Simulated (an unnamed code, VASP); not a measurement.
# SnCl4 in VASP and in the unnamed code

File INCAR:

```
ALGO = Normal ; EDIFF = 1E-6
ENCUT = 400 ; GGA = PS
GGA_COMPAT = False ; ISIF = 2
ISMEAR = 0 ; LASPH = True
LCHARG = False ; LREAL = False
LWAVE = False ; NBANDS = 29
NELM = 120 ; NELMDL = -8
PREC = Accurate ; SIGMA = 0.005
```

Contents of KPOINTS:

```
k-points
0
Gamma
  1 1 1
```

File POSCAR:

```
SnCl4
1.0
   14.2077045379      0.0000000000      0.0000000000
    0.0000000000     14.7077045379      0.0000000000
    0.0000000000      0.0000000000     15.2077045379
Sn Cl
1 4
Direct
    0.5026476200      0.5043313100      0.5007807700
    0.5365364300      0.3680992900      0.5703401400
    0.6233992800      0.6069653600      0.5257375400
    0.3631054700      0.5627591200      0.5556906300
    0.4872478500      0.4797016600      0.3509946100
```

Input for the unnamed code:

```yaml
crystal:
  lattice:
    - [14.2077045379, 0.0, 0.0]
    - [0.0, 14.7077045379, 0.0]
    - [0.0, 0.0, 15.2077045379]
  atoms:
    - { symbol: Sn, position: [0.50264762, 0.50433131, 0.50078077] }
    - { symbol: Cl, position: [0.53653643, 0.36809929, 0.57034014] }
    - { symbol: Cl, position: [0.62339928, 0.60696536, 0.52573754] }
    - { symbol: Cl, position: [0.36310547, 0.56275912, 0.55569063] }
    - { symbol: Cl, position: [0.48724785, 0.47970166, 0.35099461] }
hamiltonian:
  xc: pbesol
kpoints:
  mp_grid: { grid: [1, 1, 1] }
scf:
  occupations: { method: gaussian, width: 0.005 }
  max_iter: 140
  lower_state_search: "off"
output:
  forces: true
```

Alike in both runs: task single point; functional PBEsol; k mesh 1 × 1 × 1; occupations gaussian, width 0.005 eV; no spin polarisation.

```csv
,VASP,unnamed code
version,VASP 6.6.1,unnamed code
potentials or method,"VASP PAW PBE potentials, release 64 (Sn_d, Cl)","scalar-relativistic, plane waves, PAW"
plane-wave cutoff (eV),400,420
valence electrons in the cell,42,42
```

The unnamed code gave:

| Property | Result |
| --- | --- |
| rms of the force components (eV/Å) | 0.139 |

Problem. What did VASP give for the same quantities?

Solution. rms of the force components (eV/Å): 0.151.

VASP's potentials were made for PBE, not for PBEsol. Atom by atom the forces differ by 0.012 eV/Å (rms over components). The functional is the same, so the differences come from potentials, cutoffs and numerics.

Cost of the runs:

- unnamed code: 16 s of wall time on 1 NVIDIA H100 GPU, with 2 threads of an AMD EPYC 7R13 (Zen 3).

Each run was timed once on a shared host, so it is rough. A time includes anything else that the run computed. The unnamed code was a development build.
